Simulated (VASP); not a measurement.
Write the native input for VASP 6.6.1 that does the following.

| Property | Result |
| --- | --- |
| Task | single point |
| Functional | PBEsol |
| Potentials or basis | VASP PAW PBE potentials, release 64 (Cd, H, O) |
| Cutoff | 520 eV |
| k mesh | 9 × 9 × 6 |
| Occupations | gaussian, width 0.05 eV |
| Spin | no spin polarisation |
| Dipole correction | no |
| Further INCAR settings | ALGO = Normal; EDIFF = 1e-07; NBANDS = 21 |

The structure of CdH2O2 lies in POSCAR:

```
CdH2O2
1.0
    3.8398216553      0.0000000000      0.0000000000
   -1.9199108277      3.3253830995      0.0000000000
    0.0000000000      0.0000000000      4.2637372800
Cd H O
1 2 2
Direct
    0.3333333333      0.6666666667      0.9873000000
    0.0000000000      0.0000000000      0.0080770000
    0.6666666667      0.3333333333      0.4318850000
    0.0000000000      0.0000000000      0.7861940000
    0.6666666667      0.3333333333      0.2118940000
```

This cell differs from its parent crystal: strain -0.0400 x Voigt [0, 0, 1, 0, 0, 0].

The input as run:

INCAR

```
SYSTEM = CdH2O2
  PREC = Accurate
  ENCUT = 520
  EDIFF = 1E-7
  ISMEAR = 0
  SIGMA = 0.05
  LREAL = .FALSE.
  LASPH = .TRUE.
  NELM = 80
  ALGO = Normal
  ISIF = 2
  LWAVE = .FALSE.
  LCHARG = .FALSE.
  GGA = PS
  NBANDS = 21
```

KPOINTS

```
regular mesh
0
G
  9 9 6
  0 0 0
```

Potentials or basis: VASP PAW PBE potentials, release 64 (Cd, H, O).

Launch:

```sh
$ cat potpaw_PBE.64/Cd/POTCAR potpaw_PBE.64/H/POTCAR potpaw_PBE.64/O/POTCAR > POTCAR
$ mpirun -np 1 vasp_std > vasp.out
```

It gave:

```
Pressure               : 1.0 GPa
Largest force          : 2.489 eV/Å
Band gap on the k mesh : 1.13 eV (least direct gap 1.73 eV)
```

Caveat: the cell differs from its parent crystal (strain -0.0400 x Voigt [0, 0, 1, 0, 0, 0]); the stress differs along the axes, from -4 to 11 GPa; the PAW data sets were made with another functional, which shifts forces and pressure a little.

Run time: 49 s on 1 thread of Intel Xeon 8481C (shared host), peak memory 0.22 GiB.
